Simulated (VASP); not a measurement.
# P: relaxation of cell and atoms with PBEsol

The system is P.

```xyz
1
Lattice="2.4228 0.0000 0.0000 0.0000 2.4228 0.0000 0.0000 0.0000 2.4228" Properties=species:S:1:pos:R:3 pbc="T T T"
P     0.0000    0.0000    0.0000
```

This isn't the form of P at room conditions, which is orthorhombic.

| Item | Value |
| --- | --- |
| Program | VASP 6.6.1 |
| Task | relaxation of cell and atoms |
| Functional | PBEsol |
| Potentials or basis | VASP PAW PBE potentials, release 64 (P) |
| Cutoff | 500 eV |
| k mesh | 20 × 20 × 20 |
| Occupations | gaussian, width 0.1 eV |
| Spin | no spin polarisation |
| Target pressure | 1e-06 GPa |
| Dipole correction | no |
| Further INCAR settings | ALGO = Normal; EDIFF = 1e-07; IBRION = 2; EDIFFG = -0.004; NSW = 70; ISIF = 3 |

```
Relaxed volume                                             : 14.23 Å³/atom
Relaxed cell                                               : a = 2.423 Å, b = 2.423 Å, c = 2.423 Å, α = 90.00°, β = 90.00°, γ = 90.00°
Space group after relaxing (to 0.1 Å)                      : Pm-3m (No. 221)
Energy change on relaxing (the run minimises the enthalpy) : -0.0 meV/atom
Ionic steps                                                : 3
Pressure after relaxing                                    : 0.0 GPa
Band gap on the k mesh                                     : zero (an odd number of electrons rules out a gap without spin polarisation)
```

Final structure:
```
CELL_PARAMETERS angstrom
2.42346 0.00000 0.00000
0.00000 2.42346 0.00000
0.00000 0.00000 2.42346
ATOMIC_POSITIONS crystal
P 0.00000 0.00000 0.00000
```

Levels at points of the mesh, in eV from the Fermi level:
| k point | band 1 | band 2 | band 3 | band 4 | band 5 | band 6 |
| --- | --- | --- | --- | --- | --- | --- |
| (0.00, 0.00, 0.00) | -16.88 | 4.99 | 4.99 | 4.99 | 6.67 | 6.67 |
| (0.50, 0.00, 0.00) | -12.42 | -9.05 | 7.92 | 7.92 | 9.32 | 14.32 |
| (0.50, 0.50, 0.00) | -7.57 | -5.53 | -5.53 | 0.60 | 10.63 | 16.95 |
| (0.50, 0.50, 0.50) | -2.33 | -2.33 | -2.33 | -1.50 | 4.42 | 4.42 |

Wall time 29 s on 1 thread of Intel Xeon 8481C (shared host), peak memory 0.13 GiB.

Caveat: the cell is relaxed towards a set pressure, so the run minimises the enthalpy, not the energy; the PAW data sets were made with another functional, which shifts forces and pressure a little; an odd number of electrons without spin polarisation forces a metal; a magnetic or distorted state may lie lower.
